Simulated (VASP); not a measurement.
Set up this calculation in VASP 6.6.1, as the native input.

```
Task                   : single point
Functional             : PBEsol
Potentials or basis    : VASP PAW PBE potentials, release 64 (V_sv, N)
Cutoff                 : 600 eV
k mesh                 : 6 × 6 × 6
Occupations            : gaussian, width 0.4 eV
Spin                   : no spin polarisation
Dipole correction      : no
Further INCAR settings : ALGO = Normal; EDIFF = 1e-06; NBANDS = 32
```

The structure of VN2 lies in POSCAR:

```
VN2
1.0
   -2.1507500000      2.1507500000      2.4913500000
    2.1507500000     -2.1507500000      2.4913500000
    2.1507500000      2.1507500000     -2.4913500000
V N
2 4
Direct
    0.2500000000      0.2500000000      0.0000000000
    0.7500000000      0.7500000000      0.0000000000
    0.1151000000      0.6151000000      0.7302000000
    0.6151000000      0.8849000000      0.5000000000
    0.8849000000      0.3849000000      0.2698000000
    0.3849000000      0.1151000000      0.5000000000
```

The input as run:

INCAR

```
PREC = Accurate
ENCUT = 600
EDIFF = 1E-6
ISMEAR = 0
SIGMA = 0.4
LREAL = F
LASPH = T
NELM = 120
ALGO = Normal
ISIF = 2
LWAVE = F
LCHARG = F
GGA = PS
NBANDS = 32
GGA_COMPAT = F
```

KPOINTS

```
regular mesh
0
Gamma
  6 6 6
```

Potentials or basis: VASP PAW PBE potentials, release 64 (V_sv, N).

Run with:

```sh
$ cat potpaw_PBE.64/V_sv/POTCAR potpaw_PBE.64/N/POTCAR > POTCAR
$ mpirun -np 1 vasp_std > vasp.out
```

It gave:

The pressure is -10.6 GPa, the largest force is 0.380 eV/Å and the band gap on the k mesh is zero (bands 23 and 24 overlap by 0.27 eV).

Caveat: the cell stands under tension; so wide a smearing shifts energies and pressures; the PAW data sets were made with another functional, which shifts forces and pressure a little; the run has no spin polarisation.

It took 40 s on 1 thread of Intel Xeon 8481C, on a shared host, peak memory 0.2 GiB.
